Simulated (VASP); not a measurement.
A run of VASP 6.6.1:

INCAR

```
PREC     = Accurate       # precision mode
ENCUT    = 600            # plane-wave cutoff, eV
EDIFF    = 1E-8           # SCF threshold, eV
ISMEAR   = 0              # smearing method
SIGMA    = 0.01           # smearing width, eV
LREAL    = False          # projectors in reciprocal space
LASPH    = True           # aspherical terms in the spheres
NELM     = 120            # most SCF steps
ALGO     = Normal         # electronic algorithm
ISIF     = 2              # what is computed and relaxed
LWAVE    = False          # write WAVECAR
LCHARG   = False          # write CHGCAR
GGA      = PE             # functional
IBRION   = 8              # ionic algorithm
NSW      = 1              # ionic steps
LEPSILON = True           # dielectric tensor by DFPT
GGA_COMPAT= False
```

Contents of KPOINTS:

```
Automatic mesh
0
Gamma
  16 16 16
```

POSCAR

```
C
1.0
    0.0000000000      1.7857918744      1.7857918744
    1.7857918744      0.0000000000      1.7857918744
    1.7857918744      1.7857918744      0.0000000000
C
2
Direct
    0.0000000000      0.0000000000      0.0000000000
    0.2500000000      0.2500000000      0.2500000000
```

Potentials or basis: VASP PAW PBE potentials, release 64 (C).

Run with:

```bash
$ cat potpaw_PBE.64/C/POTCAR > POTCAR
$ mpirun -np 1 vasp_std > vasp.out
```

Hardware: 1 thread of Intel Xeon 8481C, with other jobs on the host.

Problem. Estimate the wall time of this run.

Solution. Wall time 6.1 min on 1 thread of Intel Xeon 8481C, with other jobs on the host, peak memory 0.26 GiB. Counts: scf iterations 97, k points 145.
